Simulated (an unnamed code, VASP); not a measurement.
## One calculation of Ca, two programs

```
Ca
1.0
     4.03840    0.00000    0.00000
    -2.01920    3.49736    0.00000
     0.00000    0.00000   13.24754
Ca
4
Cartesian
  -2.0192 3.4974 13.2475
  2.0192 3.4974 6.6238
  0.0000 2.3316 3.3119
  2.0192 1.1658 9.9357
```

Alike in both runs: task single point; functional r2SCAN; k mesh 10 × 10 × 3; occupations fermi-dirac, width 0.1 eV; no spin polarisation.

|  | VASP | unnamed code |
| --- | --- | --- |
| version | VASP 6.6.1 | unnamed code |
| potentials or method | VASP PAW PBE potentials, release 64 (Ca_sv) | plane waves (500 eV) with PAW, scalar-relativistic |
| plane-wave cutoff (eV) | 520 | 500 |
| valence electrons in the cell | 40 | 40 |

```tsv
	VASP	unnamed code	unnamed code less VASP
pressure (GPa)	-1.2	-1.2	-0.04
```

VASP's potentials were made for PBE, not for r2SCAN. With one functional, cell and mesh, what is left measures potentials, basis and numerics.

How long it took:

|  | VASP | unnamed code |
| --- | --- | --- |
| wall time | not given | 27 s |
| run on | 1 core | 1 thread |
| processor | virtual AMD Turin | Intel Xeon Platinum 8259CL (Skylake/Cascade Lake) |
| launch command | `mpirun -np 1 vasp_std > vasp.out` | `dft run input.yaml --threads 1 --pin off --max-ram 3584MiB --backend cpu --events-out ev --progress --plain --runs-dir out` |

Each time is that of a single run on a shared host, so it is rough. A run may also have computed things that aren't shown. The unnamed code was a development build. These times show the scale of the cost.
